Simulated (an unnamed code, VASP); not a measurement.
**SnTe in VASP and in the unnamed code**

INCAR

```
PREC = Accurate ; ENCUT = 520
EDIFF = 1E-6 ; ISMEAR = 0
SIGMA = 0.03 ; LREAL = False
LASPH = True ; NELM = 80
ALGO = Normal ; ISIF = 2
LWAVE = False ; LCHARG = True
GGA = PE ; LELF = True
LVHAR = True ; NBANDS = 17
```

The input KPOINTS:

```
regular mesh
0
Gamma
  10 10 10
```

POSCAR

```
SnTe
1.0
    0.0000000000      3.2061701262      3.2061701262
    3.2061701262      0.0000000000      3.2061701262
    3.2061701262      3.2061701262      0.0000000000
Sn Te
1 1
Direct
    0.0000000000      0.0000000000      0.0000000000
    0.5000000000      0.5000000000      0.5000000000
```

Input for the unnamed code:

```yaml
crystal:
  lattice:
    - [0.0, 3.2061701262, 3.2061701262]
    - [3.2061701262, 0.0, 3.2061701262]
    - [3.2061701262, 3.2061701262, 0.0]
  atoms:
    - { symbol: Sn, position: [0.0, 0.0, 0.0] }
    - { symbol: Te, position: [0.5, 0.5, 0.5] }
basis:
  ecutwfc: 420
kpoints:
  mp_grid: { grid: [10, 10, 10] }
hamiltonian:
  xc: pbe
scf:
  occupations: { method: gaussian, width: 0.03 }
output:
  forces: true
  stress: true
  eigenvalues: true
```

Alike in both runs: task single point; functional PBE; k mesh 10 × 10 × 10; occupations gaussian, width 0.03 eV; no spin polarisation.

|  | VASP | unnamed code |
| --- | --- | --- |
| version | VASP 6.6.1 | unnamed code |
| potentials or method | VASP PAW PBE potentials, release 64 (Sn_d, Te) | scalar-relativistic, plane waves, PAW |
| plane-wave cutoff (eV) | 520 | 420 |
| valence electrons in the cell | 20 | 30 |

The unnamed code gave:

* gap on the k mesh at the Fermi level (eV): 0.06
* least direct gap on the mesh (eV): 0.06
* pressure (GPa): 0.0

Task: What did VASP give for the same quantities?

Result: gap on the k mesh at the Fermi level (eV): 0.05; least direct gap on the mesh (eV): 0.05; pressure (GPa): -0.1.

VASP's potentials hold 20 valence electrons a cell and the unnamed code's 30, so a difference there can come from the potentials and not from the codes.

Neither program's run includes spin-orbit coupling.

Time and hardware:

- unnamed code: 4 s of wall time on 1 thread of an Arm Neoverse V1, started by `dft run input.yaml --threads 1 --pin off --max-ram 2048MiB --backend cpu --events-out ev --progress --plain --runs-dir out`.

Each time is that of a single run on a host shared with other jobs, which can slow it. A time includes anything else that the run computed. The unnamed code was a development build.
